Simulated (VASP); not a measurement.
A run of VASP 6.6.1:

File INCAR:

```
PREC = Accurate
ENCUT = 700
EDIFF = 1E-7
ISMEAR = -1
SIGMA = 0.02
LREAL = False
LASPH = True
NELM = 120
ALGO = Normal
ISIF = 3
LWAVE = False
LCHARG = False
LDIPOL = True
IDIPOL = 3
DIPOL = 0.5 0.5 0.500
GGA = PE
IBRION = 2
NSW = 80
EDIFFG = -0.005
GGA_COMPAT = False
NELMIN = 4
NELMDL = -8
LATTICE_CONSTRAINTS = .TRUE. .TRUE. .FALSE.
```

The input KPOINTS:

```
Automatic mesh
0
Gamma
  12 12 1
```

POSCAR

```
RuIF
1.0
    3.1787388800      0.0000000000      0.0000000000
   -1.5893694400      2.7528686221      0.0000000000
    0.0000000000      0.0000000000     18.0000000000
Ru F I
1 1 1
Direct
    0.3333333333      0.6666666667      0.5000000000
    0.6666666667      0.3333333333      0.5862125156
    0.6666666667      0.3333333333      0.4137874844
```

Potentials or basis: VASP PAW PBE potentials, release 64 (Ru_pv, F, I).

Launch:

```bash
$ cat potpaw_PBE.64/Ru_pv/POTCAR potpaw_PBE.64/F/POTCAR potpaw_PBE.64/I/POTCAR > POTCAR
$ mpirun -np 1 vasp_std > vasp.out
```

Hardware: 1 thread of Intel(R) Xeon(R) 6975P-C (Granite Rapids), on a shared host.

Question: Estimate the wall time of this run.

Answer: It took 14 min on 1 thread of Intel(R) Xeon(R) 6975P-C (Granite Rapids) (shared host), peak memory 0.43 GiB. Counts: scf iterations 278, k points 19, ion steps 17.
